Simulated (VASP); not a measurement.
# TaN (P-62m) in VASP: notebook, part 2 of 2

VASP 6.6.1.

### Step 3. Single point, PBEsol (biaxial strain in the a-b plane: -2.0 %, then relaxed in part)

INCAR

```
SYSTEM = TaN
  ALGO = Normal
  EDIFF = 1E-6
  ENCUT = 700
  GGA = PS
  GGA_COMPAT = .False.
  ISIF = 2
  ISMEAR = 0
  LASPH = .True.
  LCHARG = .True.
  LELF = .True.
  LREAL = .False.
  LVHAR = .True.
  LWAVE = .False.
  NBANDS = 36
  NELM = 120
  PREC = Accurate
  SIGMA = 0.1
```

KPOINTS

```
k-points
0
Gamma
  12 12 12
  0 0 0
```

POSCAR

```
TaN
1.0
    5.0753424514      0.0000000000      0.0000000000
   -2.5376712257      4.3953754958      0.0000000000
    0.0000000000      0.0000000000      2.9279313978
Ta N
3 3
Direct
    0.3333333333      0.6666666667      0.5000000000
    0.6666666667      0.3333333333      0.5000000000
    0.0000000000      0.0000000000      0.0000000000
    0.3963345972      0.0000000000      0.0000000000
    0.6036654028      0.6036654028      0.0000000000
    0.0000000000      0.3963345972      0.0000000000
```

Potentials or basis: VASP PAW PBE potentials, release 64 (Ta_sv_GW, N).

The run is started by

```bash
$ cat potpaw_PBE.64/Ta_sv_GW/POTCAR potpaw_PBE.64/N/POTCAR > POTCAR
$ mpirun -np 1 vasp_std > vasp.out
```

OUTCAR:

```text
SYSTEM = TaN
   EDIFF = 1E-6
   ENCUT = 700
   GGA = PS
   ISIF = 2
   ISMEAR = 0
   LASPH = .True.
   LREAL = .False.
   NELM = 120
   PREC = Accurate

 ion  position               nearest neighbor table
   1  0.333  0.667  0.500-   4 2.14   4 2.14   6 2.14   6 2.14   5 2.14   5 2.14   2 2.93   2 2.93
                             2 2.93   3 3.28   3 3.28   3 3.28   3 3.28   3 3.28   3 3.28
   2  0.667  0.333  0.500-   6 2.14   6 2.14   4 2.14   4 2.14   5 2.14   5 2.14   1 2.93   1 2.93
                             1 2.93   3 3.28   3 3.28   3 3.28   3 3.28   3 3.28   3 3.28
   3  0.000  0.000  0.000-   5 2.01   6 2.01   4 2.01   2 3.28   1 3.28   1 3.28   2 3.28   1 3.28
                             1 3.28   2 3.28   2 3.28   2 3.28   2 3.28   1 3.28   1 3.28
   4  0.396  0.000  0.000-   3 2.01   1 2.14   1 2.14   2 2.14   2 2.14
   5  0.604  0.604  0.000-   3 2.01   2 2.14   2 2.14   1 2.14   1 2.14
   6  0.000  0.396  0.000-   3 2.01   2 2.14   2 2.14   1 2.14   1 2.14

  LATTYP: Found a hexagonal cell.
 ALAT       =     5.0753424514
 C/A-ratio  =     0.5768933675

  Lattice vectors:

 A1 = (   5.0753424514,   0.0000000000,   0.0000000000)
 A2 = (  -2.5376712257,   4.3953754958,   0.0000000000)
 A3 = (   0.0000000000,   0.0000000000,   2.9279313978)

Analysis of symmetry for initial positions (statically):
=====================================================================
 Subroutine PRICEL returns:
 Original cell was already a primitive cell.

 Routine SETGRP: Setting up the symmetry group for a
 hexagonal supercell.

 Subroutine GETGRP returns: Found 12 space group operations
 (whereof 12 operations were pure point group operations)
 out of a pool of 24 trial point group operations.

The static configuration has the point symmetry D_3h.

Analysis of symmetry for dynamics (positions and initial velocities):
=====================================================================
 Subroutine PRICEL returns:
 Original cell was already a primitive cell.

 Routine SETGRP: Setting up the symmetry group for a
 hexagonal supercell.

 Subroutine GETGRP returns: Found 12 space group operations
[... 136 lines left out ...]
   GGA     = PS    functional components
   LHFCALC =     F    Hartree Fock is set to
   AEXX    =    0.0000 exact exchange contribution
   IVDW    =     0    specifies the selected vdW correction
   LEPSILON=     F    determine dielectric tensor
   LRPA    =     F    only Hartree local field effects (RPA)
 non-spin polarized calculation
 Gauss-broadening in eV      SIGMA  =   0.10
  energy-cutoff  :      700.00
  volume of cell :       65.32
 maximum number of plane-waves:      2770
 NGX is ok and might be reduce to    48

 number of electron      54.0000001 magnetization

 Free energy of the ion-electron system (eV)
  ---------------------------------------------------
  ext. energy  EPLUGINS =         0.00000000
  ---------------------------------------------------
  free energy    TOTEN  =       -78.95934395 eV

  energy without entropy =      -78.95762525  energy(sigma->0) =      -78.95848460

 E-fermi :  12.8379     XC(G=0): -13.7470

 val. band max:       12.7955376180   @ k =   0.1667   0.0833   0.1667
 cond. band min:      12.8507154394   @ k =   0.2500   0.0000   0.1667
 fundamental gap:      0.0551778215
 Fermi energy:        12.8378971402

 k-point     1 :       0.0000    0.0000    0.0000
  band No.  band energies     occupation
      1     -56.5371      2.00000
      2     -56.4757      2.00000
      3     -55.9499      2.00000
      4     -23.3879      2.00000
      5     -23.3879      2.00000
      6     -22.9828      2.00000
[... 925 lines left out ...]
     35      16.6494      0.00000
     36      16.8474      0.00000

 [... further k-points ...]

------------------------ aborting loop because EDIFF is reached ----------------------------------------

  FORCE on cell =-STRESS in cart. coord.  units (eV):
  Direction    XX          YY          ZZ          XY          YZ          ZX
  --------------------------------------------------------------------------------------
  -------------------------------------------------------------------------------------
  Total        5.9862026      5.9862026      0.0440414      0.0000000      0.0000000     -0.0000000
  in kB      146.8384413    146.8384413      1.0803130      0.0000000      0.0000000     -0.0000000
  external PRESSURE =      98.2523985 kB  Pullay stress =       0.0000000 kB

 VOLUME and BASIS-vectors are now :
 -----------------------------------------------------------------------------
  energy-cutoff  :      700.00
  volume of cell :       65.32
      direct lattice vectors                 reciprocal lattice vectors
     5.075342451  0.000000000  0.000000000     0.197031040  0.113755924  0.000000000
    -2.537671226  4.395375496  0.000000000     0.000000000  0.227511848  0.000000000
     0.000000000  0.000000000  2.927931398     0.000000000  0.000000000  0.341538057

 POSITION                                       TOTAL-FORCE (eV/Angst)
 -----------------------------------------------------------------------------------
     -0.00000      2.93025      1.46397         0.000000     -0.000000      0.000000
      2.53767      1.46513      1.46397         0.000000     -0.000000      0.000000
      0.00000      0.00000      0.00000         0.000000     -0.000000      0.000000
      2.01153      0.00000      0.00000         0.009901     -0.000000      0.000000
      1.53190      2.65334      0.00000        -0.004950     -0.008574      0.000000
     -1.00577      1.74204      0.00000        -0.004950      0.008574      0.000000
 -----------------------------------------------------------------------------------
    total drift:                                0.000000      0.000000     -0.000000

  FREE ENERGIE OF THE ION-ELECTRON SYSTEM (eV)
  ---------------------------------------------------
  free  energy   TOTEN  =       -78.9593439549 eV

  energy  without entropy=      -78.9576252539  energy(sigma->0) =      -78.95848460
```

OSZICAR:

```text
N       E                     dE             d eps       ncg     rms          rms(c)
DAV:   1     0.541499143907E+03    0.54150E+03   -0.39513E+04  9576   0.195E+03
[... 12 lines left out ...]
DAV:  14    -0.789854315316E+02    0.35338E+00   -0.94333E-01 12208   0.496E+00    0.584E+01
DAV:  15    -0.789646680776E+02    0.20763E-01   -0.79650E-02 14756   0.163E+00    0.147E+01
DAV:  16    -0.789593670562E+02    0.53010E-02   -0.18709E-02 12332   0.634E-01    0.366E+00
DAV:  17    -0.789593439804E+02    0.23076E-04   -0.17484E-03 14232   0.232E-01    0.165E+00
DAV:  18    -0.789593486723E+02   -0.46920E-05   -0.59172E-05 12080   0.560E-02    0.363E-01
DAV:  19    -0.789593447238E+02    0.39485E-05   -0.35277E-05 11920   0.271E-02    0.242E-01
DAV:  20    -0.789593439549E+02    0.76896E-06   -0.19677E-06  8552   0.100E-02
   1 F= -.78959344E+02 E0= -.78958485E+02  d E =-.171870E-02
```

It took 5.9 min on 1 thread of Intel Xeon 6975P-C (Granite Rapids), shared host; peak memory 0.53 GiB.

What came out:

```yaml
Free_energy: -78.9593 eV
Pressure: 9.8 GPa
Largest_force: 0.010 eV/Å
Band_gap_on_the_k_mesh: zero (bands 27 and 28 overlap by 2.96 eV)
```

Forces in eV/Å, atoms in the order of the input:
```
Ta   0.000  0.000  0.000
Ta   0.000  0.000  0.000
Ta   0.000  0.000  0.000
N    0.010  0.000  0.000
N   -0.005 -0.009  0.000
N   -0.005  0.009  0.000
```

Stress tensor (GPa, compression positive):
```
14.68  0.00  0.00
 0.00 14.68  0.00
 0.00  0.00  0.11
```

Caveat: the cell differs from its parent crystal (biaxial strain in the a-b plane: -2.0 %, then relaxed in part); the stress differs along the axes, from 0 to 15 GPa; the PAW data sets were made with another functional, which shifts forces and pressure a little; spin-orbit coupling is left out, which moves the levels of the heavy elements.

### Step 4. Single point, PBEsol (uniaxial strain along c: -1.0 %)

INCAR

```
PREC = Accurate ; ENCUT = 520
EDIFF = 1E-6 ; ISMEAR = 0
SIGMA = 0.1 ; LREAL = False
LASPH = True ; NELM = 80
ALGO = Normal ; ISIF = 2
LWAVE = False ; LCHARG = True
GGA = PS ; LELF = True
LVHAR = True ; NBANDS = 33
```

KPOINTS

```
Automatic mesh
0
Gamma
  12 12 12
```

POSCAR

```
TaN
1.0
    5.1918681716      0.0000000000      0.0000000000
   -2.5959340858      4.4962897297      0.0000000000
    0.0000000000      0.0000000000      2.8670373047
Ta N
3 3
Direct
    0.3333333333      0.6666666667      0.5000000000
    0.6666666667      0.3333333333      0.5000000000
    0.0000000000      0.0000000000      0.0000000000
    0.3933709401      0.0000000000      0.0000000000
    0.6066290599      0.6066290599      0.0000000000
    0.0000000000      0.3933709401      0.0000000000
```

Potentials or basis: VASP PAW PBE potentials, release 64 (Ta_pv, N).

The run is started by

```bash
$ cat potpaw_PBE.64/Ta_pv/POTCAR potpaw_PBE.64/N/POTCAR > POTCAR
$ mpirun -np 1 vasp_std > vasp.out
```

Wall time 1.7 min (1 thread of Intel Xeon 6975P-C (Granite Rapids), shared host); peak memory 0.35 GiB.

Results (log left out):

```
Free energy            : -71.4352 eV
Pressure               : 2.8 GPa
Largest force          : 0.042 eV/Å
Band gap on the k mesh : zero (bands 24 and 25 overlap by 3.18 eV)
```

Forces in eV/Å, atoms in the order of the input:
```
Ta   0.000  0.000  0.000
Ta   0.000  0.000  0.000
Ta   0.000  0.000  0.000
N   -0.042  0.000  0.000
N    0.021  0.036  0.000
N    0.021 -0.036  0.000
```

Stress tensor (GPa, compression positive):
```
0.68 0.00 0.00
0.00 0.68 0.00
0.00 0.00 7.11
```

Levels at points of the mesh, in eV from the Fermi level:
```
           k point  band 21  band 22  band 23  band 24  band 25  band 26  band 27  band 28
(0.00, 0.00, 0.00)    -4.38    -3.35    -2.17    -1.07    -1.07     0.60     0.60     1.57
(0.50, 0.00, 0.00)    -4.14    -4.04    -3.03    -2.83     1.23     1.79     1.82     2.45
(0.00, 0.00, 0.50)    -4.45    -3.05    -3.05     1.79     1.79     2.06     2.06     2.15
(0.50, 0.00, 0.50)    -4.20    -3.43    -2.04    -1.15     0.40     1.27     3.17     3.20
```

Caveat: the cell differs from its parent crystal (uniaxial strain along c: -1.0 %); the stress differs along the axes, from 1 to 7 GPa; the PAW data sets were made with another functional, which shifts forces and pressure a little; spin-orbit coupling is left out, which moves the levels of the heavy elements.

### Step 5. Single point, PBEsol

This run uses another cell than the first one, of 11.21 Å³/atom.

INCAR

```
  PREC = Accurate
  ENCUT = 520
  EDIFF = 1E-7
  ISMEAR = 0
  SIGMA = 0.1
  LREAL = F
  LASPH = T
  NELM = 60
  ALGO = Normal
  ISIF = 2
  LWAVE = F
  LCHARG = F
  GGA = PS
  NBANDS = 33
```

KPOINTS is that of step 4.

POSCAR: that of step 4 with these lines changed.

```diff
@@ -2,5 +2,5 @@
 1.0
-    5.1918681716      0.0000000000      0.0000000000
-   -2.5959340858      4.4962897297      0.0000000000
-    0.0000000000      0.0000000000      2.8670373047
+    5.1789208695      0.0000000000      0.0000000000
+   -2.5894604347      4.4850770372      0.0000000000
+    0.0000000000      0.0000000000      2.8959972775
 Ta N
```

Potentials or basis: VASP PAW PBE potentials, release 64 (Ta_pv, N).

The run is started by

```bash
$ cat potpaw_PBE.64/Ta_pv/POTCAR potpaw_PBE.64/N/POTCAR > POTCAR
$ mpirun -np 1 vasp_std > vasp.out
```

OUTCAR:

```text
PREC = Accurate
   ENCUT = 520
   EDIFF = 1E-7
   ISMEAR = 0
   LREAL = F
   LASPH = T
   NELM = 60
   ISIF = 2
   GGA = PS

 ion  position               nearest neighbor table
   1  0.333  0.667  0.500-   4 2.15   4 2.15   6 2.15   6 2.15   5 2.15   5 2.15   2 2.99   2 2.99
                             2 2.99   3 3.32   3 3.32   3 3.32   3 3.32   3 3.32   3 3.32
   2  0.667  0.333  0.500-   6 2.15   6 2.15   4 2.15   4 2.15   5 2.15   5 2.15   1 2.99   1 2.99
                             1 2.99   3 3.32   3 3.32   3 3.32   3 3.32   3 3.32   3 3.32
   3  0.000  0.000  0.000-   6 2.04   4 2.04   5 2.04   2 3.32   1 3.32   1 3.32   2 3.32   1 3.32
                             1 3.32   2 3.32   2 3.32   2 3.32   2 3.32   1 3.32   1 3.32
   4  0.393  0.000  0.000-   3 2.04   1 2.15   1 2.15   2 2.15   2 2.15
   5  0.607  0.607  0.000-   3 2.04   2 2.15   2 2.15   1 2.15   1 2.15
   6  0.000  0.393  0.000-   3 2.04   2 2.15   2 2.15   1 2.15   1 2.15

  LATTYP: Found a hexagonal cell.
 ALAT       =     5.1789208695
 C/A-ratio  =     0.5591893274

  Lattice vectors:

 A1 = (   5.1789208695,   0.0000000000,   0.0000000000)
 A2 = (  -2.5894604347,   4.4850770372,   0.0000000000)
 A3 = (   0.0000000000,   0.0000000000,   2.8959972775)

Analysis of symmetry for initial positions (statically):
[... 190 lines left out ...]
  band No.  band energies     occupation
      1     -27.8737      2.00000
      2     -27.8737      2.00000
      3     -27.5096      2.00000
      4     -27.5096      2.00000
      5     -27.3182      2.00000
      6     -27.2052      2.00000
[... 853 lines left out ...]
     32      12.0346      0.00000
     33      12.2418      0.00000

 [... further k-points ...]

------------------------ aborting loop because EDIFF is reached ----------------------------------------

  FORCE on cell =-STRESS in cart. coord.  units (eV):
  Direction    XX          YY          ZZ          XY          YZ          ZX
  --------------------------------------------------------------------------------------
  -------------------------------------------------------------------------------------
  Total        0.3849503      0.3849503      0.3373920      0.0000000     -0.0000000     -0.0000000
  in kB        9.1687042      9.1687042      8.0359657      0.0000000     -0.0000000     -0.0000000
  external PRESSURE =       8.7911247 kB  Pullay stress =       0.0000000 kB

 VOLUME and BASIS-vectors are now :
 -----------------------------------------------------------------------------
  energy-cutoff  :      520.00
  volume of cell :       67.27
      direct lattice vectors                 reciprocal lattice vectors
     5.178920869  0.000000000  0.000000000     0.193090419  0.111480805  0.000000000
    -2.589460435  4.485077037  0.000000000     0.000000000  0.222961611  0.000000000
     0.000000000  0.000000000  2.895997277     0.000000000  0.000000000  0.345304192

 POSITION                                       TOTAL-FORCE (eV/Angst)
 -----------------------------------------------------------------------------------
     -0.00000      2.99005      1.44800        -0.000000      0.000000     -0.000000
      2.58946      1.49503      1.44800        -0.000000      0.000000     -0.000000
      0.00000      0.00000      0.00000        -0.000000      0.000000     -0.000000
      2.03724      0.00000      0.00000         0.009099      0.000000     -0.000000
      1.57084      2.72078      0.00000        -0.004549     -0.007880      0.000000
     -1.01862      1.76430      0.00000        -0.004549      0.007880      0.000000
 -----------------------------------------------------------------------------------
    total drift:                               -0.000002     -0.000003      0.000000

  FREE ENERGIE OF THE ION-ELECTRON SYSTEM (eV)
  ---------------------------------------------------
  free  energy   TOTEN  =       -71.4503702676 eV

  energy  without entropy=      -71.4481330722  energy(sigma->0) =      -71.44925167
```

stdout:

```text
POSCAR found type information on POSCAR TaN
 POSCAR found :  2 types and       6 ions
 scaLAPACK will be used
 -----------------------------------------------------------------------------
|                                                                             |
|                                                                             |
|     You enforced a specific xc type in the INCAR file but a different       |
|     I HOPE YOU KNOW WHAT YOU ARE DOING!                                     |
|                                                                             |
 -----------------------------------------------------------------------------

 LDA part: xc-table for (Slater+PW92), standard interpolation
 POSCAR, INCAR and KPOINTS ok, starting setup
 FFT: planning ... GRIDC
 FFT: planning ... GRID_SOFT
 FFT: planning ... GRID
 WAVECAR not read
 entering main loop
```

Run time: 98 s. Hardware: 1 thread of Intel Xeon 6975P-C (Granite Rapids), shared host; peak memory 0.35 GiB.

What came out:

```yaml
Free_energy: -71.4504 eV
Pressure: 0.9 GPa
Largest_force: 0.009 eV/Å
Band_gap_on_the_k_mesh: zero (bands 24 and 25 overlap by 3.21 eV)
```

Forces in eV/Å, atoms in the order of the input:
```
Ta   0.000  0.000  0.000
Ta   0.000  0.000  0.000
Ta   0.000  0.000  0.000
N    0.009  0.000  0.000
N   -0.005 -0.008  0.000
N   -0.005  0.008  0.000
```

Caveat: the PAW data sets were made with another functional, which shifts forces and pressure a little; spin-orbit coupling is left out, which moves the levels of the heavy elements.

### Step 6. The runs side by side

```tsv
potentials or basis	cell	cutoff (eV)	gap on the mesh (eV)	pressure (GPa)	largest force (eV/Å)
VASP PAW PBE potentials, release 64 (Ta_pv, N)	a = 5.231, b = 5.231, c = 2.879 Å, angles 90.0, 90.0, 120.0°, 6 atoms, atomic positions A	520	none	-3.4	0.13
VASP PAW PBE potentials, release 64 (Ta_sv_GW, N)	a = 5.075, b = 5.075, c = 2.928 Å, angles 90.0, 90.0, 120.0°, 6 atoms, atomic positions B	700	none	9.8	0.01
VASP PAW PBE potentials, release 64 (Ta_pv, N)	a = 5.192, b = 5.192, c = 2.867 Å, angles 90.0, 90.0, 120.0°, 6 atoms, atomic positions A	520	none	2.8	0.04
VASP PAW PBE potentials, release 64 (Ta_pv, N)	a = 5.179, b = 5.179, c = 2.896 Å, angles 90.0, 90.0, 120.0°, 6 atoms, atomic positions A	520	none	0.9	0.01
```

Alike in all rows: task single point; level PBEsol; no spin polarisation; k mesh 12 × 12 × 12; smearing gaussian 0.1 eV.

Caveats: the PAW data sets were made with another functional, which shifts forces and pressure a little; spin-orbit coupling is left out, which moves the levels of the heavy elements; the stress differs along the axes, from -6 to 2 GPa (at least some runs); the stress differs along the axes, from 0 to 15 GPa (at least some runs); the stress differs along the axes, from 1 to 7 GPa (at least some runs).

Absolute energies hang on the potentials; compare differences alone.

The gap in the log of VASP goes by the Fermi energy; the results here count the filled bands.